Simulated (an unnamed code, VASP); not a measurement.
# One calculation of GaN, two programs

```
CELL_PARAMETERS angstrom
9.56700 0.00000 0.00000
0.00000 10.37000 0.00000
0.00000 0.00000 21.94410
ATOMIC_POSITIONS crystal
Ga 0.16667 0.00000 0.11393
Ga 0.00000 0.25000 0.15588
Ga 0.00000 0.00621 0.24157
Ga 0.16667 0.25705 0.28128
Ga 0.16668 0.00419 0.37118
Ga 0.00001 0.27100 0.39732
Ga 0.16667 0.50000 0.11393
Ga 0.00000 0.75000 0.15588
Ga 0.00001 0.50621 0.24156
Ga 0.16666 0.75703 0.28128
Ga 0.16666 0.50420 0.37119
Ga 0.99999 0.77109 0.39734
Ga 0.50000 0.00000 0.11393
Ga 0.33333 0.25000 0.15588
Ga 0.33334 0.00621 0.24157
Ga 0.50000 0.25703 0.28128
Ga 0.50001 0.00420 0.37119
Ga 0.33334 0.27104 0.39732
Ga 0.50000 0.50000 0.11393
Ga 0.33333 0.75000 0.15588
Ga 0.33333 0.50621 0.24156
Ga 0.50000 0.75704 0.28128
Ga 0.50000 0.50420 0.37118
Ga 0.33334 0.77105 0.39732
Ga 0.83333 0.00000 0.11393
Ga 0.66667 0.25000 0.15588
Ga 0.66667 0.00621 0.24157
Ga 0.83333 0.25704 0.28128
Ga 0.83332 0.00420 0.37119
Ga 0.66668 0.27108 0.39732
Ga 0.83333 0.50000 0.11393
Ga 0.66667 0.75000 0.15588
Ga 0.66667 0.50621 0.24156
Ga 0.83334 0.75703 0.28128
Ga 0.83336 0.50419 0.37118
Ga 0.66667 0.77102 0.39732
N 0.16667 0.18850 0.11393
N 0.00000 0.43850 0.15588
N 0.00000 0.19331 0.24269
N 0.16667 0.44460 0.28222
N 0.16668 0.19184 0.36865
N 0.00001 0.44520 0.40854
N 0.16667 0.68850 0.11393
N 0.00000 0.93850 0.15588
N 0.00000 0.69331 0.24268
N 0.16667 0.94457 0.28222
N 0.16665 0.69186 0.36867
N 0.00000 0.94530 0.40856
N 0.50000 0.18850 0.11393
N 0.33333 0.43850 0.15588
N 0.33333 0.19331 0.24269
N 0.50001 0.44458 0.28222
N 0.50002 0.19186 0.36866
N 0.33334 0.44523 0.40853
N 0.50000 0.68850 0.11393
N 0.33333 0.93850 0.15588
N 0.33333 0.69331 0.24269
N 0.50001 0.94459 0.28222
N 0.49999 0.69185 0.36865
N 0.33335 0.94525 0.40855
N 0.83333 0.18850 0.11393
N 0.66667 0.43850 0.15588
N 0.66667 0.19331 0.24268
N 0.83334 0.44459 0.28222
N 0.83332 0.19185 0.36865
N 0.66667 0.44528 0.40854
N 0.83333 0.68850 0.11393
N 0.66667 0.93850 0.15588
N 0.66667 0.69331 0.24269
N 0.83334 0.94458 0.28222
N 0.83335 0.69185 0.36866
N 0.66667 0.94521 0.40854
```

Alike in both runs: task single point; functional PBE; dispersion D3(BJ); k mesh 1 × 1 × 1; occupations gaussian, width 0.03 eV; no spin polarisation.

```csv
,VASP,unnamed code
version,VASP 6.6.1,unnamed code
potentials or method,"VASP PAW PBE potentials, release 64 (Ga_d, N)","scalar-relativistic, plane waves, PAW"
plane-wave cutoff (eV),520,420
valence electrons in the cell,648,648
```

|  | VASP | unnamed code | unnamed code less VASP |
| --- | --- | --- | --- |
| gap on the k mesh at the Fermi level (eV) | 0.69 | 0.70 | +0.011 |
| rms of the force components (eV/Å) | 0.520 | 0.521 | +0.0011 |

The unnamed code's warnings: near symmetry operation missed by atoms.

How long it took:

|  | VASP | unnamed code |
| --- | --- | --- |
| wall time | not given | 10 s |
| run on | 1 core | 8 threads |
| processor | Intel Xeon 8259CL | Intel Xeon 6975P-C (Granite Rapids) |
| launch command | `mpirun -np 1 vasp_gam > vasp.out` | `dft run input.yaml --threads 8 --pin off --max-ram 15360MiB --backend cpu --events-out ev --progress --plain --runs-dir out` |

Each run was timed once on a host shared with other jobs, which can slow it. A run may also have computed things that aren't shown. The unnamed code was a development build.
